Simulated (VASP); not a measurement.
A run of VASP 6.6.1:

File INCAR:

```
ALGO = Normal
EDIFF = 1E-6
ENCUT = 600
GGA = PE
GGA_COMPAT = F
ISIF = 2
ISMEAR = 0
LASPH = T
LCHARG = F
LREAL = F
LWAVE = F
NBANDS = 28
NELM = 120
PREC = Accurate
SIGMA = 0.2
```

File KPOINTS:

```
k-points
0
Gamma
  3 3 2
```

The input POSCAR:

```
BeTe6
1.0
    5.8342802138      0.0000000000      0.0000000000
    0.0000000000      5.8342802138      0.0000000000
    0.0000000000      0.0000000000      8.6947573172
Be Te
1 6
Direct
    0.0000000000      0.0000000000      0.0000000000
    0.5000000000      0.5000000000      0.8403583573
    0.5000000000      0.5000000000      0.1596416427
    0.0000000000      0.5000000000      0.6218460058
    0.5000000000      0.0000000000      0.3781539942
    0.0000000000      0.0000000000      0.5000000000
    0.5000000000      0.5000000000      0.5000000000
```

Potentials or basis: VASP PAW PBE potentials, release 64 (Be, Te).

Command:

```console
$ cat potpaw_PBE.64/Be/POTCAR potpaw_PBE.64/Te/POTCAR > POTCAR
$ mpirun -np 1 vasp_std > vasp.out
```

Hardware: 1 thread of Intel Xeon 8481C (shared host).

Question: How long does it take, and how much memory?

Answer: Wall time 67 s on 1 thread of Intel Xeon 8481C, on a shared host, peak memory 0.4 GiB. Counts: scf iterations 15, k points 6.
